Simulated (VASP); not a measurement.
# ZnSe in VASP: further runs, part 2 of 2

VASP 6.6.1. Earlier steps stand in the parts before.

### 3 Single point, PBE+D3(BJ) (layers slid over each other)

Contents of INCAR:

```
  ALGO = Normal
  DIPOL = 0.5 0.5 0.382
  EDIFF = 1E-6
  ENCUT = 400
  GGA = PE
  GGA_COMPAT = F
  IDIPOL = 3
  ISIF = 2
  ISMEAR = 0
  IVDW = 12
  LASPH = T
  LCHARG = F
  LDIPOL = T
  LREAL = F
  LWAVE = F
  NBANDS = 26
  NELM = 120
  NELMDL = -8
  PREC = Accurate
  SIGMA = 0.05
```

Contents of KPOINTS:

```
k-points
0
Gamma
  9 9 1
```

Contents of POSCAR:

```
ZnSe
1.0
    4.0653987105      0.0000000000      0.0000000000
   -2.0326993553      3.5207385598      0.0000000000
    0.0000000000      0.0000000000     18.0124956059
Zn Se
2 2
Direct
    0.3333333333      0.6666666667      0.2640526836
    0.2222222222      1.1111111111      0.5142261133
    0.6666666667      0.3333333333      0.2498265703
    0.5555555556      0.7777777778      0.5000000000
```

Potentials or basis: VASP PAW PBE potentials, release 64 (Zn, Se).

Command:

```bash
cat potpaw_PBE.64/Zn/POTCAR potpaw_PBE.64/Se/POTCAR > POTCAR
mpirun -np 1 vasp_std > vasp.out
```

OUTCAR:

```text
EDIFF = 1E-6
   ENCUT = 400
   GGA = PE
   ISIF = 2
   ISMEAR = 0
   IVDW = 12
   LASPH = T
   LREAL = F
   NELM = 120
   NELMDL = -8
   PREC = Accurate
 IVDW          = 12

 ion  position               nearest neighbor table
   1  0.333  0.667  0.264-   3 2.36   3 2.36   3 2.36
   2  0.222  0.111  0.514-   4 2.36   4 2.36   4 2.36
   3  0.667  0.333  0.250-   1 2.36   1 2.36   1 2.36
   4  0.556  0.778  0.500-   2 2.36   2 2.36   2 2.36

  LATTYP: Found a hexagonal cell.
 ALAT       =     4.0653987105
 C/A-ratio  =     4.4306836521

  Lattice vectors:

 A1 = (   4.0653987105,   0.0000000000,   0.0000000000)
 A2 = (  -2.0326993553,   3.5207385598,   0.0000000000)
 A3 = (   0.0000000000,   0.0000000000,  18.0124956059)

Analysis of symmetry for initial positions (statically):
=====================================================================
 Subroutine PRICEL returns:
 Original cell was already a primitive cell.

 Routine SETGRP: Setting up the symmetry group for a
 hexagonal supercell.

 Subroutine GETGRP returns: Found  2 space group operations
 (whereof  2 operations were pure point group operations)
 out of a pool of 24 trial point group operations.

The static configuration has the point symmetry C_1h.

Analysis of symmetry for dynamics (positions and initial velocities):
=====================================================================
 Subroutine PRICEL returns:
 Original cell was already a primitive cell.

 Routine SETGRP: Setting up the symmetry group for a
 hexagonal supercell.

 Subroutine GETGRP returns: Found  2 space group operations
 (whereof  2 operations were pure point group operations)
 out of a pool of 24 trial point group operations.

The dynamic configuration has the point symmetry C_1h.

 Subroutine INISYM returns: Found  2 space group operations
 (whereof  2 operations are pure point group operations),
 and found     1 'primitive' translations

----------------------------------------------------------------------------------------

                                     Primitive cell

  volume of cell :     257.8166

  direct lattice vectors                    reciprocal lattice vectors
     4.065398711  0.000000000  0.000000000     0.245978334  0.142015657  0.000000000
    -2.032699355  3.520738560  0.000000000     0.000000000  0.284031314  0.000000000
     0.000000000  0.000000000 18.012495606     0.000000000  0.000000000  0.055517016

  length of vectors
     4.065398711  4.065398711 18.012495606     0.284031314  0.284031314  0.055517016

  position of ions in fractional coordinates (direct lattice)
     0.333333333  0.666666667  0.264052684
     0.222222222  0.111111111  0.514226113
     0.666666667  0.333333333  0.249826570
     0.555555556  0.777777778  0.500000000

  ion indices of the primitive-cell ions
   primitive index   ion index
                 1           1
                 2           2
                 3           3
                 4           4

----------------------------------------------------------------------------------------

 KPOINTS: k-points

Automatic generation of k-mesh.
 Grid dimensions read from file:
[... 24 lines left out ...]
  0.000000  0.111111  0.000000      4.000000
  0.222222  0.000000  0.000000      2.000000
  0.000000  0.222222  0.000000      4.000000
  0.333333 -0.000000  0.000000      2.000000
[... 16 lines left out ...]
 -0.222222 -0.444444  0.000000      4.000000
  0.444444  0.333333  0.000000      4.000000
   k-points           NKPTS =     25   k-points in BZ     NKDIM =     25   number of bands    NBANDS=     26
   number of dos      NEDOS =    301   number of ions     NIONS =      4
   total plane-waves  NPLWV =  94080
   dimension x,y,z NGX =    28 NGY =   28 NGZ =  120
   dimension x,y,z NGXF=    56 NGYF=   56 NGZF=  240
   ions per type =               2   2
   NGX,Y,Z   is equivalent  to a cutoff of  11.45, 11.45, 11.08 a.u.
   NGXF,Y,Z  is equivalent  to a cutoff of  22.90, 22.90, 22.15 a.u.
 SYSTEM =  unknown system
   PREC   = accura    normal or accurate (medium, high low for compatibility)
   ISTART =      0    job   : 0-new  1-cont  2-samecut
   ICHARG =      2    charge: 1-file 2-atom 10-const
   ISPIN  =      1    spin polarized calculation?
   LNONCOLLINEAR =      F non collinear calculations
   LSORBIT =      F    spin-orbit coupling
   LASPH  =      T    aspherical Exc in radial PAW
   ENCUT  =  400.0 eV  29.40 Ry    5.42 a.u.   6.63  6.63 29.37*2*pi/ulx,y,z
   NELM   =    120;   NELMIN=  2; NELMDL= -8     # of ELM steps
   EDIFF  = 0.1E-05   stopping-criterion for ELM
   LREAL  =      F    real-space projection
   EDIFFG = 0.1E-04   stopping-criterion for IOM
   NSW    =      0    number of steps for IOM
   IBRION =     -1    ionic relax: 0-MD 1-quasi-New 2-CG
   NFREE  =      0    steps in history (QN), initial steepest desc. (CG)
   ISIF   =      2    stress and relaxation
   ISYM   =      2    0-nonsym 1-usesym 2-fastsym
   POTIM  = 0.5000    time-step for ionic-motion
   TEBEG  =    0.0;   TEEND  =   0.0 temperature during run
   PSTRESS=    0.0 pullay stress
   NELECT =      36.0000    total number of electrons
   NUPDOWN=      -1.0000    fix difference up-down
   EMIN   =  10.00;   EMAX   =-10.00  energy-range for DOS
   EFERMI =   0.00;   METHOD = LEGACY
   ISMEAR =     0;   SIGMA  =   0.05  broadening in eV -4-tet -1-fermi 0-gaus
   EFERMI_NEDOS =   21; number of points for ismear=-14 and -15
   IALGO  =     38    algorithm
   IMIX   =      4    mixing-type and parameters
     AMIX     =   0.40;   BMIX     =  1.00
     AMIX_MAG =   1.60;   BMIX_MAG =  1.00
  volume/ion in A,a.u.               =      64.45       434.96
  Fermi-wavevector in a.u.,A,eV,Ry     =   0.849321  1.604985  9.814519  0.721347
  Thomas-Fermi vector in A             =   1.965124
   LORBIT       =      0    0 simple, 1 ext, 2 COOP (PROOUT), +10 PAW based schemes
   GGA     = PE    functional components
   LHFCALC =     F    Hartree Fock is set to
   AEXX    =    0.0000 exact exchange contribution
   IVDW    =    12    specifies the selected vdW correction
   LEPSILON=     F    determine dielectric tensor
   LRPA    =     F    only Hartree local field effects (RPA)
 non-spin polarized calculation
 Gauss-broadening in eV      SIGMA  =   0.05
  energy-cutoff  :      400.00
  volume of cell :      257.82
 maximum number of plane-waves:      4763
   NGX = 13   NGY = 13   NGZ = 59

 number of electron      36.0000009 magnetization

 dipolmoment           0.000000      0.000000     -0.092193 electrons x Angstroem

 Free energy of the ion-electron system (eV)
  ---------------------------------------------------
  ext. energy  EPLUGINS =         0.00000000
  ---------------------------------------------------
  free energy    TOTEN  =       -11.10408168 eV

  energy without entropy =      -11.10408168  energy(sigma->0) =      -11.10408168

 E-fermi :  -2.8828     XC(G=0):  -4.1748

 val. band max:       -3.1253623569   @ k =   0.0000   0.0000   0.0000
 cond. band min:      -1.8588671249   @ k =   0.0000   0.0000   0.0000
 fundamental gap:      1.2664952320
 Fermi energy:        -2.8828333112

 k-point     1 :       0.0000    0.0000    0.0000
  band No.  band energies     occupation
      1     -15.9759      2.00000
      2     -15.3532      2.00000
      3     -10.0738      2.00000
      4     -10.0734      2.00000
      5      -9.6344      2.00000
      6      -9.6344      2.00000
[... 685 lines left out ...]
     25       4.4301      0.00000
     26       4.6908      0.00000

 [... further k-points ...]

------------------------ aborting loop because EDIFF is reached ----------------------------------------

 vacuum level on the upper side and lower side of the slab       (xc-potential included)        -0.737         0.359

 Edisp (eV)   -0.68637

 E8    (eV) :    -0.2929

  FORCE on cell =-STRESS in cart. coord.  units (eV):
  Direction    XX          YY          ZZ          XY          YZ          ZX
  --------------------------------------------------------------------------------------
  -------------------------------------------------------------------------------------
  Total      -0.04302    -0.00507    -0.68261    -0.03287    -0.01905    -0.03300
  in kB      -0.26733    -0.03148    -4.24202    -0.20426    -0.11839    -0.20506
  external pressure =       -1.51 kB  Pullay stress =        0.00 kB

 VOLUME and BASIS-vectors are now :
 -----------------------------------------------------------------------------
  energy-cutoff  :      400.00
  volume of cell :      257.82
      direct lattice vectors                 reciprocal lattice vectors
     4.065398711  0.000000000  0.000000000     0.245978334  0.142015657  0.000000000
    -2.032699355  3.520738560  0.000000000     0.000000000  0.284031314  0.000000000
     0.000000000  0.000000000 18.012495606     0.000000000  0.000000000  0.055517016

 POSITION                                       TOTAL-FORCE (eV/Angst)
 -----------------------------------------------------------------------------------
     -0.00000      2.34716      4.75625         0.007968      0.004600      0.090191
      0.67757      0.39119      9.26250         0.004618      0.002666     -0.044175
      2.03270      1.17358      4.50000         0.001216      0.000702      0.032328
      0.67757      2.73835      9.00625        -0.013802     -0.007968     -0.078344
 -----------------------------------------------------------------------------------
    total drift:                               -0.002065     -0.001176      0.002175

  FREE ENERGIE OF THE ION-ELECTRON SYSTEM (eV)
  ---------------------------------------------------
  free  energy   TOTEN  =       -11.7904494671 eV

  energy  without entropy=      -11.7904494671  energy(sigma->0) =      -11.79044947

 vacuum level on the upper side and lower side of the slab         1.730         2.874
```

OSZICAR:

```text
N       E                     dE             d eps       ncg     rms          rms(c)
DAV:   1     0.195542097787E+03    0.19554E+03   -0.13081E+04  1340   0.974E+02
DAV:   2     0.888083761712E+01   -0.18666E+03   -0.18129E+03  1514   0.238E+02
DAV:   3    -0.114380230722E+02   -0.20319E+02   -0.20204E+02  1500   0.834E+01
[... 16 lines left out ...]
DAV:  20    -0.111040597813E+02   -0.19462E-04   -0.70580E-07  1214   0.400E-03    0.155E-03
DAV:  21    -0.111040756780E+02   -0.15897E-04   -0.11112E-06  1182   0.435E-03    0.127E-03
DAV:  22    -0.111040786859E+02   -0.30079E-05   -0.21337E-07  1140   0.247E-03    0.764E-04
DAV:  23    -0.111040809305E+02   -0.22446E-05   -0.94332E-08  1070   0.145E-03    0.485E-04
DAV:  24    -0.111040816767E+02   -0.74614E-06   -0.21560E-08  1132   0.734E-04
   1 F= -.11790449E+02 E0= -.11790449E+02  d E =-.357123E-13
```

Wall time 5.5 min (1 thread of Intel Xeon 8259CL, shared host); peak memory 0.36 GiB.

Results:

| Item | Value |
| --- | --- |
| Free energy | -11.7904 eV |
| Largest force | 0.091 eV/Å |
| Band gap on the k mesh | 1.27 eV |
| Dispersion energy per atom | -0.172 eV |

Forces on the atoms (eV/Å):
```
Zn   0.008  0.005  0.090
Zn   0.005  0.003 -0.044
Se   0.001  0.001  0.032
Se  -0.014 -0.008 -0.078
```

Caveat: the cell differs from its parent crystal (layers slid over each other).
